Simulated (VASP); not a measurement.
# Ti12H2O in VASP: single point with PBE+D3(BJ)

Aim: the single point of Ti12H2O with PBE+D3(BJ).

All numbers are computed with VASP 6.6.1; they aren't measurements. Logs are shortened: lines on timing, memory, paths and dates and some standing lists are left out, and cuts for length are marked.

**1. The cell of the first run**

The cell holds a slab with vacuum, 15 atoms: a = 5.710 Å, b = 5.710 Å, c = 22.662 Å, α = 90.00°, β = 90.00°, γ = 120.00°.

**2. Single point, PBE+D3(BJ)**

The input, INCAR:

```
SYSTEM = Ti12H2O
ALGO     = Normal         ! electronic algorithm
AMIX     = 0.1          
AMIX_MAG = 0.4          
BMIX     = 1E-4         
BMIX_MAG = 1E-4         
DIPOL    = 0.5 0.5 0.495
EDIFF    = 1E-6           ! SCF threshold, eV
ENCUT    = 640            ! plane-wave cutoff, eV
GGA      = PE             ! functional
GGA_COMPAT= .False.      
IDIPOL   = 3            
ISIF     = 2              ! what is computed and relaxed
ISMEAR   = 0              ! smearing method
IVDW     = 12             ! dispersion correction
KPAR     = 4            
LASPH    = .True.         ! aspherical terms in the spheres
LCHARG   = .False.        ! write CHGCAR
LDIPOL   = .True.       
LREAL    = .False.        ! projectors in reciprocal space
LWAVE    = .False.        ! write WAVECAR
NBANDS   = 89             ! bands
NELM     = 300            ! most SCF steps
NELMDL   = -8           
PREC     = Accurate       ! precision mode
SIGMA    = 0.1            ! smearing width, eV
```

The input, KPOINTS:

```
k-points
0
Gamma
  4 4 1
  0 0 0
```

The input, POSCAR:

```
Ti12H2O
1.0
    5.7102790045      0.0000000000      0.0000000000
   -2.8551395022      4.9452466806      0.0000000000
    0.0000000000      0.0000000000     22.6624232833
Ti O H
12 1 2
Direct
    0.3333333333      0.1666666667      0.3530072623
    0.3333333333      0.6666666667      0.3530072623
    0.8333333333      0.1666666667      0.3530072623
    0.8333333333      0.6666666667      0.3530072623
    0.6692270538      0.3346403933      0.4522052099
    0.6663417359      0.8330332414      0.4473262419
    0.1652466597      0.3345346870      0.4523035846
    0.1656365289      0.8317005153      0.4523974771
   -0.0005349469      0.4993043090      0.5696606270
   -0.0106364676     -0.0035320262      0.5489514165
    0.5049375925      0.5093108187      0.5489642472
    0.5066640111     -0.0029024388      0.5487295089
   -0.0155940626      0.4540440050      0.6641507365
    0.0789135579      0.3490901573      0.6671974792
   -0.2099015355      0.3200032961      0.6682731277
```

Potentials or basis: VASP PAW PBE potentials, release 64 (Ti_sv, O, H).

Launch:

```bash
cat potpaw_PBE.64/Ti_sv/POTCAR potpaw_PBE.64/O/POTCAR potpaw_PBE.64/H/POTCAR > POTCAR
mpirun -np 4 vasp_std > vasp.out
```

OUTCAR:

```text
SYSTEM = Ti12H2O
   AMIX = 0.1
   AMIX_MAG = 0.4
   EDIFF = 1E-6
   ENCUT = 640
   GGA = PE
   ISIF = 2
   ISMEAR = 0
   IVDW = 12
   LASPH = .True.
   LREAL = .False.
   NELM = 300
   NELMDL = -8
   PREC = Accurate
 IVDW          = 12

 ion  position               nearest neighbor table
   1  0.333  0.167  0.353-   5 2.80   8 2.80   7 2.80   2 2.86   2 2.86   3 2.86   3 2.86   4 2.86
                             4 2.86
   2  0.333  0.667  0.353-   6 2.70   7 2.79   8 2.79   1 2.86   1 2.86   4 2.86   4 2.86   3 2.86
                             3 2.86
   3  0.833  0.167  0.353-   6 2.70   5 2.78   7 2.79   4 2.86   4 2.86   1 2.86   1 2.86   2 2.86
                             2 2.86
   4  0.833  0.667  0.353-   6 2.70   5 2.78   8 2.79   3 2.86   3 2.86   2 2.86   2 2.86   1 2.86
                             1 2.86
   5  0.669  0.335  0.452-  12 2.75  11 2.76   4 2.78   3 2.78   1 2.80   7 2.83   8 2.84   6 2.86
                             6 2.86   8 2.87   7 2.88
   6  0.666  0.833  0.447-   2 2.70   4 2.70   3 2.70  12 2.80  10 2.80  11 2.81   7 2.86   5 2.86
                             8 2.86   8 2.86   5 2.86   7 2.86
   7  0.165  0.335  0.452-  10 2.76  11 2.76   3 2.79   2 2.79   1 2.80   5 2.83   8 2.84   6 2.86
                             6 2.86   8 2.87   5 2.88
   8  0.166  0.832  0.452-  12 2.76  10 2.76   4 2.79   2 2.79   1 2.80   5 2.84   7 2.84   6 2.86
                             6 2.86   7 2.87   5 2.87
   9  0.999  0.499  0.570-  13 2.15  12 2.88  10 2.88  11 2.89  11 2.90  10 2.91  12 2.91
  10  0.989  0.996  0.549-   7 2.76  12 2.76   8 2.76  11 2.77   6 2.80   9 2.88   9 2.91
  11  0.505  0.509  0.549-   5 2.76   7 2.76  10 2.77  12 2.78   6 2.81   9 2.89   9 2.90
  12  0.507  0.997  0.549-   5 2.75  10 2.76   8 2.76  11 2.78   6 2.80   9 2.88   9 2.91
  13  0.984  0.454  0.664-  15 0.99  14 0.99   9 2.15
  14  0.079  0.349  0.667-  13 0.99
  15  0.790  0.320  0.668-  13 0.99

  LATTYP: Found a hexagonal cell.
 ALAT       =     5.7102790045
 C/A-ratio  =     3.9687068295

  Lattice vectors:

 A1 = (   5.7102790045,   0.0000000000,   0.0000000000)
 A2 = (  -2.8551395022,   4.9452466806,   0.0000000000)
 A3 = (   0.0000000000,   0.0000000000,  22.6624232833)

Analysis of symmetry for initial positions (statically):
=====================================================================
 Subroutine PRICEL returns:
 Original cell was already a primitive cell.

 Routine SETGRP: Setting up the symmetry group for a
 hexagonal supercell.

 Subroutine GETGRP returns: Found  1 space group operations
 (whereof  1 operations were pure point group operations)
 out of a pool of 24 trial point group operations.

The static configuration has the point symmetry C_1 .

Analysis of symmetry for dynamics (positions and initial velocities):
=====================================================================
 Subroutine PRICEL returns:
 Original cell was already a primitive cell.

 Routine SETGRP: Setting up the symmetry group for a
 hexagonal supercell.

 Subroutine GETGRP returns: Found  1 space group operations
 (whereof  1 operations were pure point group operations)
 out of a pool of 24 trial point group operations.

The dynamic configuration has the point symmetry C_1 .

 Subroutine INISYM returns: Found  1 space group operations
 (whereof  1 operations are pure point group operations),
 and found     1 'primitive' translations

----------------------------------------------------------------------------------------

                                     Primitive cell

  volume of cell :     639.9582

  direct lattice vectors                    reciprocal lattice vectors
     5.710279005  0.000000000  0.000000000     0.175122792  0.101107191  0.000000000
    -2.855139502  4.945246681  0.000000000     0.000000000  0.202214382  0.000000000
     0.000000000  0.000000000 22.662423283     0.000000000  0.000000000  0.044125908

  length of vectors
     5.710279005  5.710279004 22.662423283     0.202214382  0.202214382  0.044125908

  position of ions in fractional coordinates (direct lattice)
     0.333333333  0.166666667  0.353007262
     0.333333333  0.666666667  0.353007262
     0.833333333  0.166666667  0.353007262
     0.833333333  0.666666667  0.353007262
     0.669227054  0.334640393  0.452205210
     0.666341736  0.833033241  0.447326242
     0.165246660  0.334534687  0.452303585
     0.165636529  0.831700515  0.452397477
     0.999465053  0.499304309  0.569660627
     0.989363532  0.996467974  0.548951417
     0.504937592  0.509310819  0.548964247
     0.506664011  0.997097561  0.548729509
     0.984405937  0.454044005  0.664150736
     0.078913558  0.349090157  0.667197479
     0.790098464  0.320003296  0.668273128
[... 28 lines left out ...]

  Cartesian coordinates                     Fractional coordinates (reciprocal lattice)
     0.043780698  0.025276798  0.000000000     0.250000000  0.000000000  0.000000000
     0.000000000  0.050553595  0.000000000     0.000000000  0.250000000  0.000000000
     0.000000000  0.000000000  0.044125908     0.000000000  0.000000000  1.000000000

  Length of vectors
     0.050553595  0.050553595  0.044125908

  Shift w.r.t. Gamma in fractional coordinates (k-lattice)
     0.000000000  0.000000000  0.000000000

 Subroutine IBZKPT returns following result:
 ===========================================

 Found     10 irreducible k-points:

 Following reciprocal coordinates:
            Coordinates               Weight
  0.000000  0.000000  0.000000      1.000000
  0.250000  0.000000  0.000000      2.000000
  0.000000  0.250000  0.000000      2.000000
 -0.250000  0.250000  0.000000      2.000000
  0.500000  0.000000  0.000000      1.000000
  0.000000  0.500000  0.000000      1.000000
  0.500000  0.500000  0.000000      1.000000
  0.250000  0.250000  0.000000      2.000000
 -0.250000  0.500000  0.000000      2.000000
  0.500000  0.250000  0.000000      2.000000
   k-points           NKPTS =     10   k-points in BZ     NKDIM =     10   number of bands    NBANDS=     89
   number of dos      NEDOS =    301   number of ions     NIONS =     15
   total plane-waves  NPLWV = 442368
   dimension x,y,z NGX =    48 NGY =   48 NGZ =  192
   dimension x,y,z NGXF=    96 NGYF=   96 NGZF=  384
   ions per type =              12   1   2
   NGX,Y,Z   is equivalent  to a cutoff of  13.97, 13.97, 14.08 a.u.
   NGXF,Y,Z  is equivalent  to a cutoff of  27.95, 27.95, 28.17 a.u.
 SYSTEM =  Ti12H2O
   PREC   = accura    normal or accurate (medium, high low for compatibility)
   ISTART =      0    job   : 0-new  1-cont  2-samecut
   ICHARG =      2    charge: 1-file 2-atom 10-const
   ISPIN  =      1    spin polarized calculation?
   LNONCOLLINEAR =      F non collinear calculations
   LSORBIT =      F    spin-orbit coupling
   LASPH  =      T    aspherical Exc in radial PAW
   ENCUT  =  640.0 eV  47.04 Ry    6.86 a.u.  11.78 11.78 46.75*2*pi/ulx,y,z
   NELM   =    300;   NELMIN=  2; NELMDL= -8     # of ELM steps
   EDIFF  = 0.1E-05   stopping-criterion for ELM
   LREAL  =      F    real-space projection
   EDIFFG = 0.1E-04   stopping-criterion for IOM
   NSW    =      0    number of steps for IOM
   IBRION =     -1    ionic relax: 0-MD 1-quasi-New 2-CG
   NFREE  =      0    steps in history (QN), initial steepest desc. (CG)
   ISIF   =      2    stress and relaxation
   ISYM   =      2    0-nonsym 1-usesym 2-fastsym
   POTIM  = 0.5000    time-step for ionic-motion
   TEBEG  =    0.0;   TEEND  =   0.0 temperature during run
   PSTRESS=    0.0 pullay stress
   NELECT =     152.0000    total number of electrons
   NUPDOWN=      -1.0000    fix difference up-down
   EMIN   =  10.00;   EMAX   =-10.00  energy-range for DOS
   EFERMI =   0.00;   METHOD = LEGACY
   ISMEAR =     0;   SIGMA  =   0.10  broadening in eV -4-tet -1-fermi 0-gaus
   EFERMI_NEDOS =   21; number of points for ismear=-14 and -15
   IALGO  =     38    algorithm
   IMIX   =      4    mixing-type and parameters
     AMIX     =   0.10;   BMIX     =  0.00
     AMIX_MAG =   0.40;   BMIX_MAG =  0.00
  volume/ion in A,a.u.               =      42.66       287.91
  Fermi-wavevector in a.u.,A,eV,Ry     =   1.013846  1.915892 13.985217  1.027884
  Thomas-Fermi vector in A             =   2.147039
   LORBIT       =      0    0 simple, 1 ext, 2 COOP (PROOUT), +10 PAW based schemes
   GGA     = PE    functional components
   LHFCALC =     F    Hartree Fock is set to
   AEXX    =    0.0000 exact exchange contribution
   IVDW    =    12    specifies the selected vdW correction
   LEPSILON=     F    determine dielectric tensor
   LRPA    =     F    only Hartree local field effects (RPA)
 non-spin polarized calculation
 Gauss-broadening in eV      SIGMA  =   0.10
  energy-cutoff  :      640.00
  volume of cell :      639.96
 maximum number of plane-waves:     23583
   NGX = 23   NGY = 23   NGZ = 93

 dipolmoment           0.000000      0.000000      0.210425 electrons x Angstroem

 number of electron     152.0000031 magnetization

 dipolmoment           0.000000      0.000000     -0.183069 electrons x Angstroem

 Free energy of the ion-electron system (eV)
  ---------------------------------------------------
  ext. energy  EPLUGINS =         0.00000000
  ---------------------------------------------------
  free energy    TOTEN  =      -101.67763394 eV

  energy without entropy =     -101.56331053  energy(sigma->0) =     -101.62047223

 E-fermi :   0.2950     XC(G=0):  -4.8249

 val. band max:        0.2909601487   @ k =   0.0000   0.5000   0.0000
 cond. band min:       0.2992188853   @ k =   0.5000   0.0000   0.0000
 fundamental gap:      0.0082587366
 Fermi energy:         0.2950457316

 k-point     1 :       0.0000    0.0000    0.0000
  band No.  band energies     occupation
      1     -56.7124      2.00000
      2     -56.4920      2.00000
      3     -56.4092      2.00000
      4     -56.3953      2.00000
      5     -56.3667      2.00000
      6     -56.3667      2.00000
[... 899 lines left out ...]
     87       1.2143      0.00000
     88       1.2519      0.00000
 [bands above 88 left out]

------------------------ aborting loop because EDIFF is reached ----------------------------------------

 vacuum level on the upper side and lower side of the slab       (xc-potential included)        -0.613         0.525

 Edisp (eV)   -5.33488

 E8    (eV) :    -2.6111

  FORCE on cell =-STRESS in cart. coord.  units (eV):
  Direction    XX          YY          ZZ          XY          YZ          ZX
  --------------------------------------------------------------------------------------
  -------------------------------------------------------------------------------------
  Total      -3.33496    -3.18933    -0.32793     0.03258    -0.02335     0.00011
  in kB      -8.34928    -7.98469    -0.82099     0.08157    -0.05846     0.00027
  external pressure =       -5.72 kB  Pullay stress =        0.00 kB

 VOLUME and BASIS-vectors are now :
 -----------------------------------------------------------------------------
  energy-cutoff  :      640.00
  volume of cell :      639.96
      direct lattice vectors                 reciprocal lattice vectors
     5.710279005  0.000000000  0.000000000     0.175122792  0.101107191  0.000000000
    -2.855139502  4.945246681  0.000000000     0.000000000  0.202214382  0.000000000
     0.000000000  0.000000000 22.662423283     0.000000000  0.000000000  0.044125908

 POSITION                                       TOTAL-FORCE (eV/Angst)
 -----------------------------------------------------------------------------------
      1.42757      0.82421      8.00000        -0.000816      0.007773      0.422390
     -0.00000      3.29683      8.00000        -0.140373     -0.075409     -0.115628
      4.28271      0.82421      8.00000         0.001435      0.148160     -0.118351
      2.85514      3.29683      8.00000         0.138398     -0.072098     -0.117652
      2.86603      1.65488     10.24807        -0.001436      0.007254     -0.009906
      1.42657      4.11955     10.13750         0.007477      0.000366     -0.002902
     -0.01154      1.65436     10.25030         0.000086     -0.000245     -0.007203
     -1.42879      4.11296     10.25242        -0.005859     -0.012443     -0.003782
      4.28164      2.46918     12.90989         0.001623      0.002803     -0.025156
      2.80449      4.92778     12.44057        -0.004865     -0.000990     -0.019125
      1.42918      2.51867     12.44086         0.002357      0.001676     -0.012338
      0.04634      4.93089     12.43554         0.003220     -0.008766     -0.012260
      4.32487      2.24536     15.05127        -0.001084      0.037997      0.002864
     -0.54608      1.72634     15.12031         0.063860     -0.010745      0.007069
      3.59803      1.58250     15.14469        -0.064022     -0.025334      0.011980
 -----------------------------------------------------------------------------------
    total drift:                                0.000199      0.000752      0.004999

  FREE ENERGIE OF THE ION-ELECTRON SYSTEM (eV)
  ---------------------------------------------------
  free  energy   TOTEN  =      -107.0125094556 eV

  energy  without entropy=     -106.8981860450  energy(sigma->0) =     -106.95534775

 vacuum level on the upper side and lower side of the slab         3.656         4.815
```

Wall time 13 min (4 MPI ranks of AMD EPYC 9R14 (Zen 4), shared host); peak memory 1.2 GiB.

Results:

```yaml
Free_energy: -107.0125 eV
Largest_force: 0.422 eV/Å
Band_gap_on_the_k_mesh: zero (bands 76 and 77 overlap by 0.76 eV)
Dispersion_energy_per_atom: -0.356 eV
```

Forces on the atoms (eV/Å):
```
Ti  -0.001  0.008  0.422
Ti  -0.140 -0.075 -0.116
Ti   0.001  0.148 -0.118
Ti   0.138 -0.072 -0.118
Ti  -0.001  0.007 -0.010
Ti   0.007  0.000 -0.003
Ti   0.000  0.000 -0.007
Ti  -0.006 -0.012 -0.004
Ti   0.002  0.003 -0.025
Ti  -0.005 -0.001 -0.019
Ti   0.002  0.002 -0.012
Ti   0.003 -0.009 -0.012
O   -0.001  0.038  0.003
H    0.064 -0.011  0.007
H   -0.064 -0.025  0.012
```

Levels at points of the mesh, in eV from the Fermi level:
| k point | band 75 | band 76 | band 77 | band 78 | band 79 | band 80 | band 81 | band 82 |
| --- | --- | --- | --- | --- | --- | --- | --- | --- |
| (0.00, 0.00, 0.00) | 0.38 | 0.56 | 0.58 | 0.59 | 0.72 | 0.72 | 0.81 | 0.84 |
| (0.50, 0.00, 0.00) | -0.30 | -0.23 | -0.13 | -0.10 | -0.01 | 0.00 | 0.09 | 0.14 |
| (0.00, 0.50, 0.00) | -0.30 | -0.23 | -0.11 | -0.11 | 0.00 | 0.01 | 0.10 | 0.14 |
| (0.50, 0.50, 0.00) | -0.30 | -0.22 | -0.13 | -0.10 | -0.01 | 0.00 | 0.09 | 0.15 |
